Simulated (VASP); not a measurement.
Write the native input for VASP 6.6.1 that does the following.

* Task: single point
* Functional: PBE
* Potentials or basis: VASP PAW PBE potentials, release 64 (Pt, Se)
* Cutoff: 500 eV
* k mesh: 9 × 9 × 6
* Occupations: fermi-dirac, width 0.1 eV
* Spin: no spin polarisation
* Dipole correction: no
* Further INCAR settings: ALGO = Normal; EDIFF = 1e-06; NBANDS = 18

The structure of PtSe2 lies in POSCAR:

```
PtSe2
1.0
    3.7730056198      0.0000000000      0.0000000000
   -1.8865028099      3.2675191169      0.0000000000
    0.0000000000      0.0000000000      5.1286129021
Pt Se
1 2
Direct
    0.0000000000      0.0000000000      0.0000000000
    0.3333333333      0.6666666667      0.2500000000
    0.6666666667      0.3333333333      0.7500000000
```

One way to write it, as run:

INCAR

```
SYSTEM = PtSe2
PREC = Accurate ; ENCUT = 500
EDIFF = 1E-6 ; ISMEAR = -1
SIGMA = 0.1 ; LREAL = .False.
LASPH = .True. ; NELM = 120
ALGO = Normal ; ISIF = 2
LWAVE = .False. ; LCHARG = .False.
GGA = PE ; NBANDS = 18
GGA_COMPAT = .False.
```

KPOINTS

```
regular mesh
0
Gamma
  9 9 6
  0 0 0
```

Potentials or basis: VASP PAW PBE potentials, release 64 (Pt, Se).

Run with:

```sh
$ cat potpaw_PBE.64/Pt/POTCAR potpaw_PBE.64/Se/POTCAR > POTCAR
$ mpirun -np 1 vasp_std > vasp.out
```

Results of the run:

| Quantity | Value |
| --- | --- |
| Pressure | 2.1 GPa |
| Largest force | 0.110 eV/Å |
| Band gap on the k mesh | zero (bands 11 and 12 overlap by 0.37 eV) |

Caveat: spin-orbit coupling is left out, which moves the levels of the heavy elements.

Run time: 38 s on 1 thread of Intel Xeon 8481C (shared host), peak memory 0.22 GiB.
